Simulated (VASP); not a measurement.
# AlNi (P4mm) in VASP: a series of runs

Runs on AlNi. Level: PBE. Tasks: single point.

Everything below comes from runs of VASP 6.6.1. Logs are shortened: lines on timing, memory, paths and dates and some standing lists are left out, and cuts for length are marked.

### Step 1. The cell of the first run

It takes space group P4mm (No. 99, tetragonal). The conventional cell has a = 2.844 Å, b = 2.844 Å, c = 2.844 Å, α = 90.00°, β = 90.00°, γ = 90.00°. Within 3.2 Å of Al (site symmetry 4mm) lie 8 Ni at 2.41 to 2.51 Å and 6 Al at 2.84 Å. Within 3.2 Å of Ni (site symmetry 4mm) lie 8 Al at 2.41 to 2.51 Å and 6 Ni at 2.84 Å.

### Step 2. Single point, PBE (atoms displaced along a vibrational mode, the cell strained)

Input file INCAR:

```
SYSTEM = AlNi
ALGO = Normal
EDIFF = 1E-6
ENCUT = 520
GGA = PE
ISIF = 2
ISMEAR = 0
LASPH = .TRUE.
LCHARG = .FALSE.
LREAL = .FALSE.
LWAVE = .FALSE.
NBANDS = 14
NELM = 60
PREC = Accurate
SIGMA = 0.15
```

Input file KPOINTS:

```
k-points
0
G
  16 16 16
  0 0 0
```

Input file POSCAR:

```
AlNi
1.0
    2.8444152934      0.0000000000      0.0000000000
    0.0000000000      2.8444152934      0.0000000000
    0.0000000000      0.0000000000      2.8444152934
Al Ni
1 1
Direct
    0.0000000000      0.0000000000     -0.0207416969
    0.5000000000      0.5000000000      0.5095350226
```

Potentials or basis: VASP PAW PBE potentials, release 64 (Al, Ni).

Command:

```bash
$ cat potpaw_PBE.64/Al/POTCAR potpaw_PBE.64/Ni/POTCAR > POTCAR
$ mpirun -np 1 vasp_std > vasp.out
```

OUTCAR:

```text
SYSTEM = AlNi
   EDIFF = 1E-6
   ENCUT = 520
   GGA = PE
   ISIF = 2
   ISMEAR = 0
   LASPH = .TRUE.
   LREAL = .FALSE.
   NELM = 60
   PREC = Accurate

 ion  position               nearest neighbor table
   1  0.000  0.000  0.979-   2 2.41   2 2.41   2 2.41   2 2.41   2 2.51   2 2.51   2 2.51   2 2.51

   2  0.500  0.500  0.510-   1 2.41   1 2.41   1 2.41   1 2.41   1 2.51   1 2.51   1 2.51   1 2.51

  LATTYP: Found a simple cubic cell.
 ALAT       =     2.8444152934

  Lattice vectors:

 A1 = (   2.8444152934,   0.0000000000,   0.0000000000)
 A2 = (   0.0000000000,   2.8444152934,   0.0000000000)
 A3 = (   0.0000000000,   0.0000000000,   2.8444152934)

Analysis of symmetry for initial positions (statically):
=====================================================================
 Subroutine PRICEL returns:
 Original cell was already a primitive cell.

 Routine SETGRP: Setting up the symmetry group for a
 simple cubic supercell.

 Subroutine GETGRP returns: Found  8 space group operations
 (whereof  8 operations were pure point group operations)
 out of a pool of 48 trial point group operations.

The static configuration has the point symmetry C_4v.

Analysis of symmetry for dynamics (positions and initial velocities):
=====================================================================
 Subroutine PRICEL returns:
 Original cell was already a primitive cell.

 Routine SETGRP: Setting up the symmetry group for a
 simple cubic supercell.

 Subroutine GETGRP returns: Found  8 space group operations
 (whereof  8 operations were pure point group operations)
 out of a pool of 48 trial point group operations.

The dynamic configuration has the point symmetry C_4v.

 Subroutine INISYM returns: Found  8 space group operations
 (whereof  8 operations are pure point group operations),
 and found     1 'primitive' translations

----------------------------------------------------------------------------------------

                                     Primitive cell

  volume of cell :      23.0133

  direct lattice vectors                    reciprocal lattice vectors
     2.844415293  0.000000000  0.000000000     0.351566103  0.000000000  0.000000000
     0.000000000  2.844415293  0.000000000     0.000000000  0.351566103  0.000000000
     0.000000000  0.000000000  2.844415293     0.000000000  0.000000000  0.351566103

  length of vectors
     2.844415293  2.844415293  2.844415293     0.351566103  0.351566103  0.351566103

  position of ions in fractional coordinates (direct lattice)
     0.000000000  0.000000000  0.979258303
     0.500000000  0.500000000  0.509535023

  ion indices of the primitive-cell ions
   primitive index   ion index
                 1           1
                 2           2

----------------------------------------------------------------------------------------

 KPOINTS: k-points

Automatic generation of k-mesh.
 Grid dimensions read from file:
 generate k-points for:   16   16   16

 Generating k-lattice:

  Cartesian coordinates                     Fractional coordinates (reciprocal lattice)
     0.021972881  0.000000000  0.000000000     0.062500000  0.000000000  0.000000000
     0.000000000  0.021972881  0.000000000     0.000000000  0.062500000  0.000000000
     0.000000000  0.000000000  0.021972881     0.000000000  0.000000000  0.062500000

  Length of vectors
     0.021972881  0.021972881  0.021972881

  Shift w.r.t. Gamma in fractional coordinates (k-lattice)
     0.000000000  0.000000000  0.000000000

 Subroutine IBZKPT returns following result:
 ===========================================

 Found    405 irreducible k-points:

 Following reciprocal coordinates:
            Coordinates               Weight
  0.000000  0.000000  0.000000      1.000000
  0.062500  0.000000  0.000000      4.000000
  0.000000  0.000000  0.062500      2.000000
  0.125000  0.000000  0.000000      4.000000
  0.000000  0.000000  0.125000      2.000000
  0.187500  0.000000  0.000000      4.000000
[... 16 lines left out ...]
  0.187500  0.062500  0.000000      8.000000
  0.000000  0.187500  0.062500      8.000000
 [... further k-points ...]
   k-points           NKPTS =    405   k-points in BZ     NKDIM =    405   number of bands    NBANDS=     14
   number of dos      NEDOS =    301   number of ions     NIONS =      2
   total plane-waves  NPLWV =  13824
   dimension x,y,z NGX =    24 NGY =   24 NGZ =   24
   dimension x,y,z NGXF=    48 NGYF=   48 NGZF=   48
   ions per type =               1   1
   NGX,Y,Z   is equivalent  to a cutoff of  14.03, 14.03, 14.03 a.u.
   NGXF,Y,Z  is equivalent  to a cutoff of  28.05, 28.05, 28.05 a.u.
 SYSTEM =  AlNi
   PREC   = accura    normal or accurate (medium, high low for compatibility)
   ISTART =      0    job   : 0-new  1-cont  2-samecut
   ICHARG =      2    charge: 1-file 2-atom 10-const
   ISPIN  =      1    spin polarized calculation?
   LNONCOLLINEAR =      F non collinear calculations
   LSORBIT =      F    spin-orbit coupling
   LASPH  =      T    aspherical Exc in radial PAW
   ENCUT  =  520.0 eV  38.22 Ry    6.18 a.u.   5.29  5.29  5.29*2*pi/ulx,y,z
   NELM   =     60;   NELMIN=  2; NELMDL= -5     # of ELM steps
   EDIFF  = 0.1E-05   stopping-criterion for ELM
   LREAL  =      F    real-space projection
   EDIFFG = 0.1E-04   stopping-criterion for IOM
   NSW    =      0    number of steps for IOM
   IBRION =     -1    ionic relax: 0-MD 1-quasi-New 2-CG
   NFREE  =      0    steps in history (QN), initial steepest desc. (CG)
   ISIF   =      2    stress and relaxation
   ISYM   =      2    0-nonsym 1-usesym 2-fastsym
   POTIM  = 0.5000    time-step for ionic-motion
   TEBEG  =    0.0;   TEEND  =   0.0 temperature during run
   PSTRESS=    0.0 pullay stress
   NELECT =      13.0000    total number of electrons
   NUPDOWN=      -1.0000    fix difference up-down
   EMIN   =  10.00;   EMAX   =-10.00  energy-range for DOS
   EFERMI =   0.00;   METHOD = LEGACY
   ISMEAR =     0;   SIGMA  =   0.15  broadening in eV -4-tet -1-fermi 0-gaus
   EFERMI_NEDOS =   21; number of points for ismear=-14 and -15
   IALGO  =     38    algorithm
   IMIX   =      4    mixing-type and parameters
     AMIX     =   0.40;   BMIX     =  1.00
     AMIX_MAG =   1.60;   BMIX_MAG =  1.00
  volume/ion in A,a.u.               =      11.51        77.65
  Fermi-wavevector in a.u.,A,eV,Ry     =   1.353307  2.557379 24.918246  1.831439
  Thomas-Fermi vector in A             =   2.480573
   LORBIT       =      0    0 simple, 1 ext, 2 COOP (PROOUT), +10 PAW based schemes
   GGA     = PE    functional components
   LHFCALC =     F    Hartree Fock is set to
   AEXX    =    0.0000 exact exchange contribution
   IVDW    =     0    specifies the selected vdW correction
   LEPSILON=     F    determine dielectric tensor
   LRPA    =     F    only Hartree local field effects (RPA)
 non-spin polarized calculation
 Gauss-broadening in eV      SIGMA  =   0.15
  energy-cutoff  :      520.00
  volume of cell :       23.01
 maximum number of plane-waves:       634
 NGX is ok and might be reduce to    24
   NGX = 11   NGY = 11   NGZ = 11

 number of electron      12.9999999 magnetization

 Free energy of the ion-electron system (eV)
  ---------------------------------------------------
  ext. energy  EPLUGINS =         0.00000000
  ---------------------------------------------------
  free energy    TOTEN  =       -10.48548146 eV

  energy without entropy =      -10.47713273  energy(sigma->0) =      -10.48130710

 E-fermi :  10.5397     XC(G=0): -12.2317

 val. band max:       10.5394269626   @ k =   0.5000   0.4375   0.3125
 cond. band min:      10.5416383925   @ k =   0.1250   0.3750   0.3125
 fundamental gap:      0.0022114299
 Fermi energy:        10.5397268098

 k-point     1 :       0.0000    0.0000    0.0000
  band No.  band energies     occupation
      1      -0.8786      2.00000
      2       7.1149      2.00000
      3       7.1235      2.00000
      4       8.9085      2.00000
      5       8.9163      2.00000
      6       8.9163      2.00000
      7      16.2092      0.00000
      8      16.2092      0.00000
      9      16.2102      0.00000
     10      18.8004      0.00000
     11      18.8084      0.00000
     12      24.9274      0.00000
     13      31.8402      0.00000
     14      31.8618      0.00000

 k-point     2 :       0.0625    0.0000    0.0000
  band No.  band energies     occupation
      1      -0.8046      2.00000
      2       7.1122      2.00000
      3       7.1398      2.00000
      4       8.8749      2.00000
      5       8.8834      2.00000
      6       8.9202      2.00000
      7      15.3832      0.00000
      8      16.3072      0.00000
      9      16.3200      0.00000
     10      18.8087      0.00000
     11      19.5476      0.00000
     12      25.1768      0.00000
     13      31.0001      0.00000
     14      31.0348      0.00000

 k-point     3 :       0.0000    0.0000    0.0625
  band No.  band energies     occupation
      1      -0.8047      2.00000
      2       7.1189      2.00000
      3       7.1329      2.00000
      4       8.8833      2.00000
      5       8.8833      2.00000
      6       8.9120      2.00000
      7      15.3927      0.00000
      8      16.3069      0.00000
      9      16.3069      0.00000
     10      18.8028      0.00000
     11      19.5601      0.00000
     12      25.1743      0.00000
     13      30.9952      0.00000
     14      30.9952      0.00000
[... 324 lines left out ...]
 k-point    23 :       0.1875    0.0625    0.0000
  band No.  band energies     occupation
      1      -0.1455      2.00000
      2       7.0122      2.00000
      3       7.2711      2.00000
      4       8.6096      2.00000
      5       8.6665      2.00000
      6       8.9150      2.00000
      7      12.6468      0.00000
      8      16.1607      0.00000
      9      17.1748      0.00000
     10      19.4039      0.00000
     11      22.0820      0.00000
     12      27.0456      0.00000
     13      27.3563      0.00000
     14      28.1062      0.00000

 k-point    24 :       0.0000    0.1875    0.0625
  band No.  band energies     occupation
      1      -0.1456      2.00000
      2       7.0122      2.00000
      3       7.2709      2.00000
      4       8.6199      2.00000
      5       8.6564      2.00000
      6       8.9150      2.00000
      7      12.6457      0.00000
      8      16.1809      0.00000
      9      17.1445      0.00000
     10      19.4185      0.00000
     11      22.0784      0.00000
     12      26.9314      0.00000
     13      27.5661      0.00000
     14      28.0145      0.00000

 [... further k-points ...]

------------------------ aborting loop because EDIFF is reached ----------------------------------------

  FORCE on cell =-STRESS in cart. coord.  units (eV):
  Direction    XX          YY          ZZ          XY          YZ          ZX
  --------------------------------------------------------------------------------------
  -------------------------------------------------------------------------------------
  Total        1.4047899      1.4047899      1.3350586      0.0000000      0.0000000      0.0000000
  in kB       97.8009185     97.8009185     92.9462523      0.0000000      0.0000000      0.0000000
  external PRESSURE =      96.1826964 kB  Pullay stress =       0.0000000 kB

 VOLUME and BASIS-vectors are now :
 -----------------------------------------------------------------------------
  energy-cutoff  :      520.00
  volume of cell :       23.01
      direct lattice vectors                 reciprocal lattice vectors
     2.844415293  0.000000000  0.000000000     0.351566103  0.000000000  0.000000000
     0.000000000  2.844415293  0.000000000     0.000000000  0.351566103  0.000000000
     0.000000000  0.000000000  2.844415293     0.000000000  0.000000000  0.351566103

 POSITION                                       TOTAL-FORCE (eV/Angst)
 -----------------------------------------------------------------------------------
      0.00000      0.00000      2.78542         0.000000      0.000000      0.597359
      1.42221      1.42221      1.44933        -0.000000     -0.000000     -0.597359
 -----------------------------------------------------------------------------------
    total drift:                                0.000000     -0.000000     -0.000076

  FREE ENERGIE OF THE ION-ELECTRON SYSTEM (eV)
  ---------------------------------------------------
  free  energy   TOTEN  =       -10.4854814631 eV

  energy  without entropy=      -10.4771327346  energy(sigma->0) =      -10.48130710
```

Run time: 2.8 min. Hardware: 1 thread of AMD EPYC 7R13, shared host; peak memory 0.22 GiB.

Results:

```yaml
Free_energy: -10.4855 eV
Pressure: 9.6 GPa
Largest_force: 0.597 eV/Å
Band_gap_on_the_k_mesh: zero (an odd number of electrons rules out a gap without spin polarisation)
```

Forces in eV/Å, atoms in the order of the input:
```
Al   0.000  0.000  0.597
Ni   0.000  0.000 -0.597
```

Levels at points of the mesh, in eV from the Fermi level:
```csv
k point,band 5,band 6,band 7,band 8,band 9,band 10
"(0.00, 0.00, 0.00)",-1.62,-1.62,5.67,5.67,5.67,8.26
"(0.50, 0.00, 0.00)",-2.36,-1.53,-0.67,8.34,10.22,10.25
"(0.00, 0.00, 0.50)",-2.36,-1.54,-0.66,8.34,10.18,10.18
"(0.50, 0.50, 0.00)",-2.16,-2.16,-1.07,1.55,2.65,12.74
"(0.00, 0.50, 0.50)",-2.20,-2.19,-1.07,1.56,2.65,12.72
"(0.50, 0.50, 0.50)",-1.03,1.95,1.95,1.99,3.92,4.63
```

Caveat: the cell differs from its parent crystal (atoms displaced along a vibrational mode, the cell strained); the cell stands under pressure.

### Step 3. Single point, PBE (atoms displaced along a vibrational mode, the cell strained)

Input file INCAR:

```
SYSTEM = AlNi
PREC = Accurate
ENCUT = 520
EDIFF = 1E-7
ISMEAR = 0
SIGMA = 0.15
LREAL = .FALSE.
LASPH = .TRUE.
NELM = 80
ALGO = Fast
ISIF = 2
LWAVE = .FALSE.
LCHARG = .FALSE.
GGA = PE
NBANDS = 14
```

Input file KPOINTS:

```
regular mesh
0
G
  16 16 16
  0 0 0
```

Input file POSCAR:

```
AlNi
1.0
    2.8444152934      0.0000000000      0.0000000000
    0.0000000000      2.8444152934      0.0000000000
    0.0000000000      0.0000000000      2.8444152934
Al Ni
1 1
Direct
    0.0000000000      0.0000000000     -0.0069138990
    0.5000000000      0.5000000000      0.5031783409
```

Potentials or basis: VASP PAW PBE potentials, release 64 (Al, Ni).

Command:

```bash
$ cat potpaw_PBE.64/Al/POTCAR potpaw_PBE.64/Ni/POTCAR > POTCAR
$ mpirun -np 1 vasp_std > vasp.out
```

Wall time 4.1 min (1 thread of AMD EPYC 7R13, shared host); peak memory 0.22 GiB.

The run converged. Its results:

```yaml
Free_energy: -10.5083 eV
Pressure: 9.0 GPa
Largest_force: 0.199 eV/Å
Band_gap_on_the_k_mesh: zero (an odd number of electrons rules out a gap without spin polarisation)
```

Forces on the atoms (eV/Å):
```
Al   0.000  0.000  0.199
Ni   0.000  0.000 -0.199
```

Levels at points of the mesh, in eV from the Fermi level:
```tsv
k point	band 4	band 5	band 6	band 7	band 8	band 9	band 10	band 11
(0.00, 0.00, 0.00)	-1.62	-1.62	-1.62	5.66	5.66	5.66	8.25	8.25
(0.50, 0.00, 0.00)	-2.36	-2.36	-1.53	-0.67	8.32	10.21	10.21	11.26
(0.00, 0.00, 0.50)	-2.36	-2.36	-1.53	-0.67	8.32	10.21	10.21	11.27
(0.50, 0.50, 0.00)	-3.00	-2.18	-2.18	-1.06	1.55	2.65	12.71	15.36
(0.00, 0.50, 0.50)	-2.99	-2.19	-2.19	-1.06	1.55	2.65	12.71	15.44
(0.50, 0.50, 0.50)	-1.03	-1.03	1.97	1.97	1.97	4.02	4.61	4.61
```

Caveat: the cell differs from its parent crystal (atoms displaced along a vibrational mode, the cell strained); the cell stands under pressure. Spin polarisation is off, so any magnetic state and its effect on volume and gap are missing.

### Step 4. Single point, PBE (atoms displaced along a vibrational mode, the cell strained)

Input file INCAR:

```
SYSTEM = AlNi
PREC = Accurate
ENCUT = 520
EDIFF = 1E-6
ISMEAR = 0
SIGMA = 0.15
LREAL = .FALSE.
LASPH = .TRUE.
NELM = 100
ALGO = Normal
ISIF = 2
LWAVE = .FALSE.
LCHARG = .FALSE.
GGA = PE
NBANDS = 14
```

KPOINTS is that of step 3.

Input file POSCAR:

```
AlNi
1.0
    2.8444152934      0.0000000000      0.0000000000
    0.0000000000      2.8444152934      0.0000000000
    0.0000000000      0.0000000000      2.8444152934
Al Ni
1 1
Direct
    0.0000000000      0.0000000000     -0.0276555959
    0.5000000000      0.5000000000      0.5127133634
```

Potentials or basis: VASP PAW PBE potentials, release 64 (Al, Ni).

Command:

```bash
$ cat potpaw_PBE.64/Al/POTCAR potpaw_PBE.64/Ni/POTCAR > POTCAR
$ mpirun -np 1 vasp_std > vasp.out
```

OUTCAR:

```text
SYSTEM = AlNi
   PREC = Accurate
   ENCUT = 520
   EDIFF = 1E-6
   ISMEAR = 0
   LREAL = .FALSE.
   LASPH = .TRUE.
   NELM = 100
   ISIF = 2
   GGA = PE

 ion  position               nearest neighbor table
   1  0.000  0.000  0.972-   2 2.40   2 2.40   2 2.40   2 2.40   2 2.53   2 2.53   2 2.53   2 2.53

   2  0.500  0.500  0.513-   1 2.40   1 2.40   1 2.40   1 2.40   1 2.53   1 2.53   1 2.53   1 2.53

  LATTYP: Found a simple cubic cell.
 ALAT       =     2.8444152934

  Lattice vectors:

 A1 = (   2.8444152934,   0.0000000000,   0.0000000000)
[... 596 lines left out ...]

  FORCE on cell =-STRESS in cart. coord.  units (eV):
  Direction    XX          YY          ZZ          XY          YZ          ZX
  --------------------------------------------------------------------------------------
  -------------------------------------------------------------------------------------
  Total        1.4793420      1.4793420      1.3554192      0.0000000     -0.0000000     -0.0000000
  in kB      102.9912063    102.9912063     94.3637553      0.0000000     -0.0000000     -0.0000000
  external PRESSURE =     100.1153893 kB  Pullay stress =       0.0000000 kB

 VOLUME and BASIS-vectors are now :
 -----------------------------------------------------------------------------
  energy-cutoff  :      520.00
  volume of cell :       23.01
      direct lattice vectors                 reciprocal lattice vectors
     2.844415293  0.000000000  0.000000000     0.351566103  0.000000000  0.000000000
     0.000000000  2.844415293  0.000000000     0.000000000  0.351566103  0.000000000
     0.000000000  0.000000000  2.844415293     0.000000000  0.000000000  0.351566103

 POSITION                                       TOTAL-FORCE (eV/Angst)
 -----------------------------------------------------------------------------------
      0.00000      0.00000      2.76575         0.000000      0.000000      0.795953
      1.42221      1.42221      1.45837         0.000000     -0.000000     -0.795953
 -----------------------------------------------------------------------------------
    total drift:                                0.000000     -0.000000      0.000356

  FREE ENERGIE OF THE ION-ELECTRON SYSTEM (eV)
  ---------------------------------------------------
  free  energy   TOTEN  =       -10.4654855270 eV

  energy  without entropy=      -10.4571473690  energy(sigma->0) =      -10.46131645
```

Wall time 2.8 min (1 thread of AMD EPYC 7R13, shared host); peak memory 0.22 GiB.

Results:

```yaml
Free_energy: -10.4655 eV
Pressure: 10.0 GPa
Largest_force: 0.796 eV/Å
Band_gap_on_the_k_mesh: zero (an odd number of electrons rules out a gap without spin polarisation)
```

Forces on the atoms (eV/Å):
```
Al   0.000  0.000  0.796
Ni   0.000  0.000 -0.796
```

Levels at points of the mesh, in eV from the Fermi level:
| k point | band 4 | band 5 | band 6 | band 7 | band 8 | band 9 | band 10 | band 11 |
| --- | --- | --- | --- | --- | --- | --- | --- | --- |
| (0.00, 0.00, 0.00) | -1.64 | -1.63 | -1.63 | 5.67 | 5.67 | 5.68 | 8.27 | 8.28 |
| (0.50, 0.00, 0.00) | -2.38 | -2.36 | -1.53 | -0.68 | 8.35 | 10.22 | 10.28 | 11.17 |
| (0.00, 0.00, 0.50) | -2.36 | -2.36 | -1.55 | -0.66 | 8.36 | 10.16 | 10.16 | 11.32 |
| (0.50, 0.50, 0.00) | -3.03 | -2.15 | -2.15 | -1.07 | 1.54 | 2.64 | 12.77 | 14.95 |
| (0.00, 0.50, 0.50) | -2.91 | -2.21 | -2.19 | -1.07 | 1.56 | 2.64 | 12.73 | 15.38 |
| (0.50, 0.50, 0.50) | -1.04 | -1.03 | 1.94 | 1.94 | 2.00 | 3.85 | 4.65 | 4.65 |

Caveat: the cell differs from its parent crystal (atoms displaced along a vibrational mode, the cell strained); the cell stands under pressure.

(Part 1 of 2 ends here.)

The gap in the log of VASP goes by the Fermi energy; the results here count the filled bands.